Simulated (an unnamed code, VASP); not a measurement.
## Two plane-wave programs on Sr2CdPt2

```xyz
5
Lattice="-2.2701 2.9916 4.5818 2.2701 -2.9916 4.5818 2.2701 2.9916 -4.5818" Properties=species:S:1:pos:R:3 pbc="T T T"
Sr    0.0000    2.9916    1.8361
Sr    2.2701    0.0000    2.7457
Cd    0.0000    0.0000    0.0000
Pt    0.0000    1.3595    4.5818
Pt    2.2701    1.6321    0.0000
```

Alike in both runs: task single point; functional r2SCAN; k mesh 10 × 10 × 10; occupations methfessel-paxton of order 1, width 0.025 eV; no spin polarisation.

|  | VASP | unnamed code |
| --- | --- | --- |
| version | VASP 6.6.1 | unnamed code |
| potentials or method | VASP PAW PBE potentials, release 64 (Sr_sv, Cd, Pt) | scalar-relativistic, plane waves, PAW |
| plane-wave cutoff (eV) | 610 | 500 |
| valence electrons in the cell | 52 | 76 |

```tsv
	VASP	unnamed code	unnamed code less VASP
gap on the k mesh at the Fermi level (eV)	none	none	-
pressure (GPa)	0.3	0.0	-0.34
traceless stress, the component that is largest in VASP (GPa)	-0.12	-0.02	+0.094
rms of the force components (eV/Å)	0.010	0.003	-0.0067
```

VASP's potentials were made for PBE, not for r2SCAN. Atom by atom the forces differ by 0.013 eV/Å (rms over components). A gap of «none» marks a metal or a gap that the smearing closes. VASP's potentials hold 52 valence electrons a cell and the unnamed code's 76, so a difference there can come from the potentials and not from the codes.

Spin-orbit coupling is off throughout.

How long it took:

- unnamed code: 171 s of wall time on 1 thread of an Arm Neoverse V1, started by `dft run input.yaml --threads 1 --pin off --max-ram 2560MiB --backend cpu --events-out ev --progress --plain --runs-dir out`.

Each time is that of a single run on a shared host, so it is rough. A run may also have computed things that aren't shown. The unnamed code was a development build.
